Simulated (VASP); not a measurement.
TiO:

```
Ti O
1.0
     3.00943    0.00000    0.00000
    -1.50472    2.60625    0.00000
     0.00000    0.00000    2.93706
Ti O
1 1
Direct
  0.00000 0.00000 0.00000
  0.66667 0.33333 0.50000
```

Base run:

```yaml
Program: VASP 6.6.1
Functional: LDA
Potentials_or_basis: VASP PAW LDA potentials, release 64 (Ti_sv, O)
Cutoff: 600 eV
k_mesh: 7 × 7 × 6
Occupations: gaussian, width 0.05 eV
Spin: collinear spin
Starting_moments: "[1.47, 0.03] μB"
Fixed_moment: 2 μB
Hubbard_terms: Ti d U = 1.0 eV
```

Its results: pressure -19.0 GPa; site moments Ti +1.57; O +0.01 μB.

Task: The run is repeated on the same cell with these changes: fixed moment from 2 μB to 1 μB; moments at the start from [1.47, 0.03] to [1.0, 0.0]. What comes out?

Result: Pressure -30.8 GPa; site moments Ti +0.78; O +0.01 μB.

Caveats: the total moment is fixed, so each spin has its own Fermi level and the state may be an excited one; the stress differs along the axes, from -23 to -17 GPa (at least some runs); the cell stands under tension (at least some runs).

Run times: of two timed runs behind this (LDA+U single point; inputs of 2 atoms), the shorter took 22 s of wall time and the longer 30 s, on one MPI rank of Intel Xeon (Emerald Rapids) or Intel Xeon 8481C. Launch command: `mpirun -np 1 vasp_std > vasp.out`. The hosts were shared, so the times are rough.
